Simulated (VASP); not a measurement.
# Mn (P6_3/mmc) in VASP: relaxation of cell and atoms with PBE

Aim: the relaxation of cell and atoms of Mn with PBE.

Everything below comes from runs of VASP 6.6.1. Logs are shortened: lines on timing, memory, paths and dates and some standing lists are left out, and cuts for length are marked.

**1. The cell of the first run**

The structure is hexagonal, space group P6_3/mmc (No. 194). The conventional cell has a = 2.479 Å, b = 2.479 Å, c = 4.026 Å, α = 90.00°, β = 90.00°, γ = 120.00°. Within 3.3 Å of Mn (site symmetry -6m2) lie 12 Mn at 2.47 to 2.48 Å.

This isn't the form of Mn at room conditions, which is a 58-atom cubic cell.

**2. Relaxation of cell and atoms, PBE**

INCAR

```
PREC = Accurate
ENCUT = 600
EDIFF = 1E-6
ISMEAR = 0
SIGMA = 0.1
LREAL = False
LASPH = True
NELM = 100
ALGO = Normal
ISIF = 3
LWAVE = False
LCHARG = False
GGA = PE
IBRION = 2
NSW = 80
EDIFFG = -0.01
```

KPOINTS

```
regular mesh
0
Gamma
  18 18 10
```

POSCAR

```
Mn
1.0
    2.4788850882      0.0000000000      0.0000000000
   -1.2394425441      2.1467774594      0.0000000000
    0.0000000000      0.0000000000      4.0258389932
Mn
2
Direct
    0.3333333333      0.6666666667      0.2500000000
    0.6666666667      0.3333333333      0.7500000000
```

Potentials or basis: VASP PAW PBE potentials, release 64 (Mn_pv).

The run is started by

```console
> cat potpaw_PBE.64/Mn_pv/POTCAR > POTCAR
> mpirun -np 1 vasp_std > vasp.out
```

OUTCAR:

```text
PREC = Accurate
   ENCUT = 600
   EDIFF = 1E-6
   ISMEAR = 0
   LREAL = False
   LASPH = True
   NELM = 100
   ISIF = 3
   GGA = PE
   IBRION = 2
   NSW = 80
   EDIFFG = -0.01

 ion  position               nearest neighbor table
   1  0.333  0.667  0.250-   2 2.47   2 2.47   2 2.47   2 2.47   2 2.47   2 2.47
   2  0.667  0.333  0.750-   1 2.47   1 2.47   1 2.47   1 2.47   1 2.47   1 2.47

  LATTYP: Found a hexagonal cell.
 ALAT       =     2.4788850882
 C/A-ratio  =     1.6240522856

  Lattice vectors:

 A1 = (   2.4788850882,   0.0000000000,   0.0000000000)
 A2 = (  -1.2394425441,   2.1467774594,   0.0000000000)
 A3 = (   0.0000000000,   0.0000000000,   4.0258389932)

Analysis of symmetry for initial positions (statically):
=====================================================================
 Subroutine PRICEL returns:
 Original cell was already a primitive cell.

 Routine SETGRP: Setting up the symmetry group for a
 hexagonal supercell.

 Subroutine GETGRP returns: Found 24 space group operations
 (whereof 12 operations were pure point group operations)
 out of a pool of 24 trial point group operations.

The static configuration has the point symmetry D_3d.
 The point group associated with its full space group is D_6h.

Analysis of symmetry for dynamics (positions and initial velocities):
=====================================================================
 Subroutine PRICEL returns:
 Original cell was already a primitive cell.

 Routine SETGRP: Setting up the symmetry group for a
 hexagonal supercell.

 Subroutine GETGRP returns: Found 24 space group operations
 (whereof 12 operations were pure point group operations)
 out of a pool of 24 trial point group operations.

The dynamic configuration has the point symmetry D_3d.
 The point group associated with its full space group is D_6h.

 Subroutine INISYM returns: Found 24 space group operations
 (whereof 12 operations are pure point group operations),
 and found     1 'primitive' translations

----------------------------------------------------------------------------------------

                                     Primitive cell

  volume of cell :      21.4240

  direct lattice vectors                    reciprocal lattice vectors
     2.478885088  0.000000000  0.000000000     0.403407163  0.232907234  0.000000000
    -1.239442544  2.146777459  0.000000000     0.000000000  0.465814468  0.000000000
     0.000000000  0.000000000  4.025838993     0.000000000  0.000000000  0.248395428

  length of vectors
     2.478885088  2.478885088  4.025838993     0.465814468  0.465814468  0.248395428

  position of ions in fractional coordinates (direct lattice)
     0.333333333  0.666666667  0.250000000
     0.666666667  0.333333333  0.750000000

  ion indices of the primitive-cell ions
   primitive index   ion index
                 1           1
                 2           2

----------------------------------------------------------------------------------------

 KPOINTS: regular mesh

Automatic generation of k-mesh.
 Grid dimensions read from file:
 generate k-points for:   18   18   10

 Generating k-lattice:

  Cartesian coordinates                     Fractional coordinates (reciprocal lattice)
     0.022411509  0.012939291  0.000000000     0.055555556 -0.000000000  0.000000000
     0.000000000  0.025878582  0.000000000     0.000000000  0.055555556  0.000000000
     0.000000000  0.000000000  0.024839543     0.000000000  0.000000000  0.100000000

  Length of vectors
     0.025878582  0.025878582  0.024839543

  Shift w.r.t. Gamma in fractional coordinates (k-lattice)
     0.000000000  0.000000000  0.000000000

 Subroutine IBZKPT returns following result:
 ===========================================

 Found    222 irreducible k-points:

 Following reciprocal coordinates:
            Coordinates               Weight
  0.000000  0.000000  0.000000      1.000000
  0.055556  0.000000  0.000000      6.000000
  0.111111  0.000000  0.000000      6.000000
  0.166667  0.000000  0.000000      6.000000
  0.222222  0.000000  0.000000      6.000000
  0.277778  0.000000  0.000000      6.000000
[... 16 lines left out ...]
  0.333333  0.111111  0.000000     12.000000
  0.388889  0.111111  0.000000     12.000000
 [... further k-points ...]
   k-points           NKPTS =    222   k-points in BZ     NKDIM =    222   number of bands    NBANDS=     17
   number of dos      NEDOS =    301   number of ions     NIONS =      2
   total plane-waves  NPLWV =  12800
   dimension x,y,z NGX =    20 NGY =   20 NGZ =   32
   dimension x,y,z NGXF=    40 NGYF=   40 NGZF=   64
   ions per type =               2
   NGX,Y,Z   is equivalent  to a cutoff of  13.41, 13.41, 13.21 a.u.
   NGXF,Y,Z  is equivalent  to a cutoff of  26.83, 26.83, 26.43 a.u.
 SYSTEM =  unknown system
   PREC   = accura    normal or accurate (medium, high low for compatibility)
   ISTART =      0    job   : 0-new  1-cont  2-samecut
   ICHARG =      2    charge: 1-file 2-atom 10-const
   ISPIN  =      1    spin polarized calculation?
   LNONCOLLINEAR =      F non collinear calculations
   LSORBIT =      F    spin-orbit coupling
   LASPH  =      T    aspherical Exc in radial PAW
   ENCUT  =  600.0 eV  44.10 Ry    6.64 a.u.   4.95  4.95  8.04*2*pi/ulx,y,z
   NELM   =    100;   NELMIN=  2; NELMDL= -5     # of ELM steps
   EDIFF  = 0.1E-05   stopping-criterion for ELM
   LREAL  =      F    real-space projection
   EDIFFG = -.1E-01   stopping-criterion for IOM
   NSW    =     80    number of steps for IOM
   IBRION =      2    ionic relax: 0-MD 1-quasi-New 2-CG
   NFREE  =      1    steps in history (QN), initial steepest desc. (CG)
   ISIF   =      3    stress and relaxation
   ISYM   =      2    0-nonsym 1-usesym 2-fastsym
   POTIM  = 0.5000    time-step for ionic-motion
   TEBEG  =    0.0;   TEEND  =   0.0 temperature during run
   PSTRESS=    0.0 pullay stress
   NELECT =      26.0000    total number of electrons
   NUPDOWN=      -1.0000    fix difference up-down
   EMIN   =  10.00;   EMAX   =-10.00  energy-range for DOS
   EFERMI =   0.00;   METHOD = LEGACY
   ISMEAR =     0;   SIGMA  =   0.10  broadening in eV -4-tet -1-fermi 0-gaus
   EFERMI_NEDOS =   21; number of points for ismear=-14 and -15
   IALGO  =     38    algorithm
   IMIX   =      4    mixing-type and parameters
     AMIX     =   0.40;   BMIX     =  1.00
     AMIX_MAG =   1.60;   BMIX_MAG =  1.00
  volume/ion in A,a.u.               =      10.71        72.29
  Fermi-wavevector in a.u.,A,eV,Ry     =   1.746222  3.299880 41.488104  3.049290
  Thomas-Fermi vector in A             =   2.817757
   LORBIT       =      0    0 simple, 1 ext, 2 COOP (PROOUT), +10 PAW based schemes
   GGA     = PE    functional components
   LHFCALC =     F    Hartree Fock is set to
   AEXX    =    0.0000 exact exchange contribution
   IVDW    =     0    specifies the selected vdW correction
   LEPSILON=     F    determine dielectric tensor
   LRPA    =     F    only Hartree local field effects (RPA)
 conjugate gradient relaxation of ions
 non-spin polarized calculation
 Gauss-broadening in eV      SIGMA  =   0.10
  energy-cutoff  :      600.00
  volume of cell :       21.42
 maximum number of plane-waves:       756
 NGX is ok and might be reduce to    20
   NGX =  9   NGY =  9   NGZ = 17

--------------------------------------- Ionic step        1  -------------------------------------------

 number of electron      26.0000022 magnetization

 Free energy of the ion-electron system (eV)
  ---------------------------------------------------
  ext. energy  EPLUGINS =         0.00000000
  ---------------------------------------------------
  free energy    TOTEN  =       -17.89355713 eV

  energy without entropy =      -17.87855811  energy(sigma->0) =      -17.88605762

------------------------ aborting loop because EDIFF is reached ----------------------------------------

  FORCE on cell =-STRESS in cart. coord.  units (eV):
  Direction    XX          YY          ZZ          XY          YZ          ZX
  --------------------------------------------------------------------------------------
  -------------------------------------------------------------------------------------
  Total        0.0244835      0.0244835     -0.1554514     -0.0000000     -0.0000000      0.0000000
  in kB        1.8309851      1.8309851    -11.6253303     -0.0000000     -0.0000000      0.0000000
  external PRESSURE =      -2.6544534 kB  Pullay stress =       0.0000000 kB
[... 129 lines left out ...]
  energy  without entropy=      -17.8786374057  energy(sigma->0) =      -17.88621741

--------------------------------------- Ionic step        5  -------------------------------------------

 number of electron      26.0000022 magnetization

 Free energy of the ion-electron system (eV)
  ---------------------------------------------------
  ext. energy  EPLUGINS =         0.00000000
  ---------------------------------------------------
  free energy    TOTEN  =       -17.89381722 eV

  energy without entropy =      -17.87869072  energy(sigma->0) =      -17.88625397

 E-fermi :  10.4216     XC(G=0): -14.0447

 val. band max:       10.4169826056   @ k =   0.1111   0.0000   0.0000
 cond. band min:      10.4216346582   @ k =   0.0556   0.0000   0.0000
 fundamental gap:      0.0046520526
 Fermi energy:        10.4216183086

 k-point     1 :       0.0000    0.0000    0.0000
  band No.  band energies     occupation
      1     -37.8514      2.00000
      2     -37.1805      2.00000
      3     -37.1805      2.00000
      4     -37.0743      2.00000
      5     -37.0743      2.00000
      6     -37.0653      2.00000
[... 9 lines left out ...]
     16      11.1756      0.00000
     17      12.0418      0.00000
[... 443 lines left out ...]
      1     -37.7226      2.00000
      2     -37.5990      2.00000
      3     -37.5043      2.00000
      4     -37.3806      2.00000
      5     -37.2495      2.00000
      6     -37.2104      2.00000
[... 9 lines left out ...]
     16      12.2969      0.00000
     17      13.8913      0.00000

 [... further k-points ...]
[... 5 lines left out ...]
  --------------------------------------------------------------------------------------
  -------------------------------------------------------------------------------------
  Total        0.0083384      0.0083384      0.0101035      0.0000000     -0.0000000      0.0000000
  in kB        0.6242329      0.6242329      0.7563717      0.0000000     -0.0000000      0.0000000
  external PRESSURE =       0.6682792 kB  Pullay stress =       0.0000000 kB
[... 17 lines left out ...]
  FREE ENERGIE OF THE ION-ELECTRON SYSTEM (eV)
  ---------------------------------------------------
  free  energy   TOTEN  =       -17.8938172184 eV

  energy  without entropy=      -17.8786907153  energy(sigma->0) =      -17.88625397

 reached required accuracy - stopping structural energy minimisation
```

Wall time 4.2 min (1 thread of Oxide Virtual Turin-like, shared host); peak memory 0.17 GiB.

Results:

- Free energy: -17.8938 eV
- Relaxed volume: 10.70 Å³/atom
- Relaxed cell: a = 2.481 Å, b = 2.481 Å, c = 4.014 Å, α = 90.00°, β = 90.00°, γ = 120.00°
- Space group after relaxing (to 0.1 Å): P6_3/mmc (No. 194)
- Energy gained by relaxing: 0.1 meV/atom
- Ionic steps: 5
- Pressure after relaxing: 0.1 GPa
- Band gap on the k mesh: zero (bands 13 and 14 overlap by 2.17 eV)

Step by step:
```tsv
step	energy change (eV)	largest force (eV/Å)	pressure (GPa)	volume (Å³)
1	0.0000	0.0000	-0.27	21.42
2	-0.0002	0.0000	0.28	21.37
3	-0.0002	0.0000	0.22	21.38
4	-0.0002	0.0000	-0.47	21.42
5	-0.0003	0.0000	0.07	21.40
```

Final structure:
```cif
data_structure
_symmetry_space_group_name_H-M 'P 1'
_symmetry_Int_Tables_number 1
_cell_length_a 2.4813
_cell_length_b 2.4813
_cell_length_c 4.0137
_cell_angle_alpha 90.000
_cell_angle_beta 90.000
_cell_angle_gamma 120.000
_cell_volume 21.40
loop_
_atom_site_label
_atom_site_type_symbol
_atom_site_fract_x
_atom_site_fract_y
_atom_site_fract_z
_atom_site_occupancy
Mn1 Mn 0.33333 0.66667 0.25000 1
Mn2 Mn 0.66667 0.33333 0.75000 1
```

Caveat: the run has no spin polarisation. Spin polarisation is off, so any magnetic state and its effect on volume and gap are missing.
